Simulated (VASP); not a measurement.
# P in VASP: single point with PBE0

Aim: the single point of P with PBE0.

All numbers are computed with VASP 6.6.1; they aren't measurements. Logs are shortened: lines on timing, memory, paths and dates and some standing lists are left out, and cuts for length are marked.

## Step 1: The cell of the first run

The cell holds a slab with vacuum, 4 atoms: a = 3.284 Å, b = 34.857 Å, c = 4.632 Å, α = 90.00°, β = 90.00°, γ = 90.00°.

## Step 2: Single point, PBE0

File POSCAR:

```
P
1.0
    3.2837277200      0.0000000000      0.0000000000
    0.0000000000     34.8570309900      0.0000000000
    0.0000000000      0.0000000000      4.6320847100
P
4
Direct
    0.5000000000      0.9702614300      0.9078492800
    0.5000000000      0.0297385700      0.0921507200
    0.0000000000      0.0297385700      0.4078492800
    0.0000000000      0.9702614300      0.5921507200
```

File INCAR.step1:

```
SYSTEM = P
  PREC = Accurate
  ENCUT = 400
  EDIFF = 1E-5
  ISMEAR = 0
  SIGMA = 0.01
  LREAL = .False.
  LASPH = .True.
  NELM = 120
  ALGO = Normal
  ISIF = 2
  LWAVE = .True.
  GGA = PE
  NBANDS = 18
  GGA_COMPAT = .False.
```

File INCAR.step2:

```
SYSTEM = P
  PREC = Accurate
  ENCUT = 400
  EDIFF = 1E-6
  ISMEAR = 0
  SIGMA = 0.01
  LREAL = .False.
  LASPH = .True.
  NELM = 120
  ALGO = Normal
  ISIF = 2
  LWAVE = .False.
  LCHARG = .True.
  GGA = PE
  LHFCALC = .True.
  AEXX = 0.25
  PRECFOCK = Normal
  LELF = .True.
  LVHAR = .True.
  ISTART = 1
  NBANDS = 18
  GGA_COMPAT = .False.
```

File KPOINTS:

```
Automatic mesh
0
Gamma
  6 1 4
  0 0 0
```

Potentials or basis: VASP PAW PBE potentials, release 64 (P).

On the command line:

```sh
> cat potpaw_PBE.64/P/POTCAR > POTCAR
> cp INCAR.step1 INCAR
> mpirun -np 1 vasp_std > vasp.out
> cp INCAR.step2 INCAR
> mpirun -np 1 vasp_std > vasp.out
```

OUTCAR:

```text
SYSTEM = P
   PREC = Accurate
   ENCUT = 400
   EDIFF = 1E-6
   ISMEAR = 0
   LREAL = .False.
   LASPH = .True.
   NELM = 120
   ISIF = 2
   GGA = PE
   LHFCALC = .True.
   AEXX = 0.25
   PRECFOCK = Normal
   ISTART = 1

 ion  position               nearest neighbor table
   1  0.500  0.970  0.908-   4 2.20   4 2.20   2 2.24
   2  0.500  0.030  0.092-   3 2.20   3 2.20   1 2.24
   3  0.000  0.030  0.408-   2 2.20   2 2.20   4 2.24
   4  0.000  0.970  0.592-   1 2.20   1 2.20   3 2.24

  LATTYP: Found a simple orthorhombic cell.
 ALAT       =     3.2837277200
 B/A-ratio  =     1.4106177811
 C/A-ratio  =    10.6150795566

  Lattice vectors:

 A1 = (  -3.2837277200,   0.0000000000,   0.0000000000)
 A2 = (   0.0000000000,   0.0000000000,   4.6320847100)
 A3 = (   0.0000000000,  34.8570309900,   0.0000000000)

Analysis of symmetry for initial positions (statically):
=====================================================================
 Subroutine PRICEL returns:
 Original cell was already a primitive cell.

 Routine SETGRP: Setting up the symmetry group for a
 simple orthorhombic supercell.

 Subroutine GETGRP returns: Found  8 space group operations
 (whereof  4 operations were pure point group operations)
 out of a pool of  8 trial point group operations.

The static configuration has the point symmetry C_2h.
 The point group associated with its full space group is D_2h.

Analysis of symmetry for dynamics (positions and initial velocities):
=====================================================================
 Subroutine PRICEL returns:
 Original cell was already a primitive cell.

 Routine SETGRP: Setting up the symmetry group for a
 simple orthorhombic supercell.

 Subroutine GETGRP returns: Found  8 space group operations
 (whereof  4 operations were pure point group operations)
 out of a pool of  8 trial point group operations.

The dynamic configuration has the point symmetry C_2h.
 The point group associated with its full space group is D_2h.

 Subroutine INISYM returns: Found  8 space group operations
 (whereof  4 operations are pure point group operations),
 and found     1 'primitive' translations

----------------------------------------------------------------------------------------

                                     Primitive cell

  volume of cell :     530.1930

  direct lattice vectors                    reciprocal lattice vectors
     3.283727720  0.000000000  0.000000000     0.304531948  0.000000000  0.000000000
     0.000000000 34.857030990  0.000000000     0.000000000  0.028688617  0.000000000
     0.000000000  0.000000000  4.632084710     0.000000000  0.000000000  0.215885516

  length of vectors
     3.283727720 34.857030990  4.632084710     0.304531948  0.028688617  0.215885516

  position of ions in fractional coordinates (direct lattice)
     0.500000000  0.970261430  0.907849280
     0.500000000  0.029738570  0.092150720
     0.000000000  0.029738570  0.407849280
     0.000000000  0.970261430  0.592150720

  ion indices of the primitive-cell ions
   primitive index   ion index
                 1           1
                 2           2
                 3           3
                 4           4

----------------------------------------------------------------------------------------

 KPOINTS: Automatic mesh

Automatic generation of k-mesh.
 Grid dimensions read from file:
 generate k-points for:    6    1    4

 Generating k-lattice:

  Cartesian coordinates                     Fractional coordinates (reciprocal lattice)
     0.050755325  0.000000000  0.000000000     0.166666667  0.000000000  0.000000000
     0.000000000  0.028688617  0.000000000     0.000000000  1.000000000  0.000000000
     0.000000000  0.000000000  0.053971379     0.000000000  0.000000000  0.250000000

  Length of vectors
     0.050755325  0.028688617  0.053971379

  Shift w.r.t. Gamma in fractional coordinates (k-lattice)
     0.000000000  0.000000000  0.000000000

 Subroutine IBZKPT returns following result:
 ===========================================

 Found     12 irreducible k-points:

 Following reciprocal coordinates:
            Coordinates               Weight
  0.000000  0.000000  0.000000      1.000000
  0.166667  0.000000  0.000000      2.000000
  0.333333  0.000000  0.000000      2.000000
  0.500000  0.000000  0.000000      1.000000
  0.000000  0.000000  0.250000      2.000000
  0.166667  0.000000  0.250000      4.000000
  0.333333  0.000000  0.250000      4.000000
  0.500000  0.000000  0.250000      2.000000
  0.000000  0.000000  0.500000      1.000000
  0.166667  0.000000  0.500000      2.000000
  0.333333  0.000000  0.500000      2.000000
  0.500000  0.000000  0.500000      1.000000
   k-points           NKPTS =     12   k-points in BZ     NKDIM =     24   number of bands    NBANDS=     18
   number of dos      NEDOS =    301   number of ions     NIONS =      4
   total plane-waves  NPLWV = 172800
   dimension x,y,z NGX =    24 NGY =  240 NGZ =   30
   dimension x,y,z NGXF=    48 NGYF=  480 NGZF=   60
   ions per type =               4
   NGX,Y,Z   is equivalent  to a cutoff of  12.15, 11.45, 10.77 a.u.
   NGXF,Y,Z  is equivalent  to a cutoff of  24.30, 22.89, 21.53 a.u.
 SYSTEM =  P
   PREC   = accura    normal or accurate (medium, high low for compatibility)
   ISTART =      1    job   : 0-new  1-cont  2-samecut
   ICHARG =      0    charge: 1-file 2-atom 10-const
   ISPIN  =      1    spin polarized calculation?
   LNONCOLLINEAR =      F non collinear calculations
   LSORBIT =      F    spin-orbit coupling
   LASPH  =      T    aspherical Exc in radial PAW
   ENCUT  =  400.0 eV  29.40 Ry    5.42 a.u.   5.35 56.84  7.55*2*pi/ulx,y,z
   NELM   =    120;   NELMIN=  2; NELMDL=  0     # of ELM steps
   EDIFF  = 0.1E-05   stopping-criterion for ELM
   LREAL  =      F    real-space projection
   EDIFFG = 0.1E-04   stopping-criterion for IOM
   NSW    =      0    number of steps for IOM
   IBRION =     -1    ionic relax: 0-MD 1-quasi-New 2-CG
   NFREE  =      0    steps in history (QN), initial steepest desc. (CG)
   ISIF   =      2    stress and relaxation
   ISYM   =      3    0-nonsym 1-usesym 2-fastsym
   POTIM  = 0.5000    time-step for ionic-motion
   TEBEG  =    0.0;   TEEND  =   0.0 temperature during run
   PSTRESS=    0.0 pullay stress
   NELECT =      20.0000    total number of electrons
   NUPDOWN=      -1.0000    fix difference up-down
   EMIN   =  10.00;   EMAX   =-10.00  energy-range for DOS
   EFERMI =   0.00;   METHOD = LEGACY
   ISMEAR =     0;   SIGMA  =   0.01  broadening in eV -4-tet -1-fermi 0-gaus
   EFERMI_NEDOS =   21; number of points for ismear=-14 and -15
   IALGO  =     38    algorithm
   IMIX   =      1    mixing-type and parameters
     AMIX     =   0.40;   BMIX     =  1.00
     AMIX_MAG =   1.60;   BMIX_MAG =  1.00
  volume/ion in A,a.u.               =     132.55       894.48
  Fermi-wavevector in a.u.,A,eV,Ry     =   0.549044  1.037542  4.101461  0.301449
  Thomas-Fermi vector in A             =   1.580001
   LORBIT       =      0    0 simple, 1 ext, 2 COOP (PROOUT), +10 PAW based schemes
   GGA     = PE    functional components
   LHFCALC =     T    Hartree Fock is set to
   PRECFOCK=normal    Normal, Fast or Accurate (Low or Medium for compatibility)
   ENCUT4O =  -1.0   cutoff for four orbital integrals eV
   NKREDX  =     1    reduce k-point grid by
   NKREDY  =     1    reduce k-point grid by
   NKREDZ  =     1    reduce k-point grid by
   AEXX    =    0.2500 exact exchange contribution
   HFSCREEN=    0.0000 screening length (either q_TF or 0.3 A-1)
   HFSCREENC=   0.0000 screening length for correlation (either q_TF or 0.3 A-1)
   ENCUTFOCK=  -1.0 apply spherical cutoff to Coloumb kernel
   IVDW    =     0    specifies the selected vdW correction
   LEPSILON=     F    determine dielectric tensor
   LRPA    =     F    only Hartree local field effects (RPA)
 non-spin polarized calculation
 Gauss-broadening in eV      SIGMA  =   0.01
  energy-cutoff  :      400.00
  volume of cell :      530.19
 maximum number of plane-waves:      9669
 NGX is ok and might be reduce to    24

 number of electron      20.0000002 magnetization

 Free energy of the ion-electron system (eV)
  ---------------------------------------------------
  ext. energy  EPLUGINS =         0.00000000
  ---------------------------------------------------
  free energy    TOTEN  =       -28.06612452 eV

  energy without entropy =      -28.06612452  energy(sigma->0) =      -28.06612452

 E-fermi :  -4.1711     XC(G=0):  -1.3439

 val. band max:       -4.2196734736   @ k =   0.0000   0.0000   0.0000
 cond. band min:      -1.8948535848   @ k =   0.0000   0.0000   0.0000
 fundamental gap:      2.3248198888
 Fermi energy:        -4.1710910272

 k-point     1 :       0.0000    0.0000    0.0000
  band No.  band energies     occupation
      1     -21.0241      2.00000
      2     -18.2780      2.00000
      3     -14.5513      2.00000
      4     -10.5997      2.00000
      5      -9.4485      2.00000
      6      -9.3676      2.00000
[... 10 lines left out ...]
     17       1.6957      0.00000
     18       1.8649      0.00000

 k-point     2 :       0.1667    0.0000    0.0000
  band No.  band energies     occupation
      1     -20.6564      2.00000
      2     -17.8916      2.00000
      3     -14.7310      2.00000
      4     -10.3273      2.00000
      5      -9.9332      2.00000
      6      -9.5294      2.00000
[... 10 lines left out ...]
     17       2.0802      0.00000
     18       2.1659      0.00000

 k-point     3 :       0.3333    0.0000    0.0000
  band No.  band energies     occupation
      1     -19.5744      2.00000
      2     -16.7401      2.00000
      3     -15.9109      2.00000
      4     -12.3498      2.00000
      5     -10.4395      2.00000
      6      -9.7153      2.00000
[... 160 lines left out ...]
 k-point    11 :       0.3333    0.0000    0.5000
  band No.  band energies     occupation
      1     -18.4556      2.00000
      2     -18.4556      2.00000
      3     -14.0768      2.00000
      4     -14.0768      2.00000
      5     -10.6326      2.00000
      6     -10.6326      2.00000
[... 10 lines left out ...]
     17       4.3888      0.00000
     18       4.3888      0.00000

 k-point    12 :       0.5000    0.0000    0.5000
  band No.  band energies     occupation
      1     -17.4850      2.00000
      2     -17.4850      2.00000
      3     -15.2928      2.00000
      4     -15.2928      2.00000
      5      -9.7487      2.00000
      6      -9.7487      2.00000
[... 10 lines left out ...]
     17       3.9592      0.00000
     18       3.9592      0.00000

------------------------ aborting loop because EDIFF is reached ----------------------------------------

  FORCE on cell =-STRESS in cart. coord.  units (eV):
  Direction    XX          YY          ZZ          XY          YZ          ZX
  --------------------------------------------------------------------------------------
  -------------------------------------------------------------------------------------
  Total       -0.3201351     -0.5764901     -0.4181231      0.0000000     -0.0000000      0.0000000
  in kB       -0.9674085     -1.7420814     -1.2635158      0.0000000     -0.0000000      0.0000000
  external PRESSURE =      -1.3243352 kB  Pullay stress =       0.0000000 kB

 VOLUME and BASIS-vectors are now :
 -----------------------------------------------------------------------------
  energy-cutoff  :      400.00
  volume of cell :      530.19
      direct lattice vectors                 reciprocal lattice vectors
     3.283727720  0.000000000  0.000000000     0.304531948  0.000000000  0.000000000
     0.000000000 34.857030990  0.000000000     0.000000000  0.028688617  0.000000000
     0.000000000  0.000000000  4.632084710     0.000000000  0.000000000  0.215885516

 POSITION                                       TOTAL-FORCE (eV/Angst)
 -----------------------------------------------------------------------------------
      1.64186     33.82043      4.20523         0.000000      0.129127      0.064385
      1.64186      1.03660      0.42685         0.000000     -0.129127     -0.064385
      0.00000      1.03660      1.88919         0.000000     -0.129127      0.064385
      0.00000     33.82043      2.74289         0.000000      0.129127     -0.064385
 -----------------------------------------------------------------------------------
    total drift:                                0.000000     -0.000000      0.000000

  FREE ENERGIE OF THE ION-ELECTRON SYSTEM (eV)
  ---------------------------------------------------
  free  energy   TOTEN  =       -28.0661245233 eV

  energy  without entropy=      -28.0661245233  energy(sigma->0) =      -28.06612452
```

It took 70 min on 1 thread of AMD EPYC 7R13, shared host; peak memory 0.51 GiB.

Results:

- Free energy: -28.0661 eV
- Largest force: 0.144 eV/Å
- Band gap on the k mesh: 2.32 eV

Forces in eV/Å, atoms in the order of the input:
```
P    0.000  0.129  0.064
P    0.000 -0.129 -0.064
P    0.000 -0.129  0.064
P    0.000  0.129 -0.064
```

Levels at points of the mesh, in eV from the valence-band top:
```
           k point  band 6  band 7  band 8  band 9  band 10  band 11  band 12  band 13  band 14  band 15
(0.00, 0.00, 0.00)   -5.15   -3.80   -2.04   -1.82     0.00     2.32     3.01     4.26     5.00     5.61
(0.50, 0.00, 0.00)   -5.59   -3.09   -3.09   -2.19    -2.19     2.67     2.67     3.70     3.70     5.47
(0.00, 0.00, 0.50)   -3.25   -2.93   -2.93   -1.53    -1.53     3.60     3.60     5.29     5.29     5.43
(0.50, 0.00, 0.50)   -5.53   -5.10   -5.10   -1.23    -1.23     3.86     3.86     5.46     5.46     6.88
```

Caveat: there is no dipole correction, which matters where the two faces differ; the PAW data sets were made with another functional, which shifts forces and pressure a little.
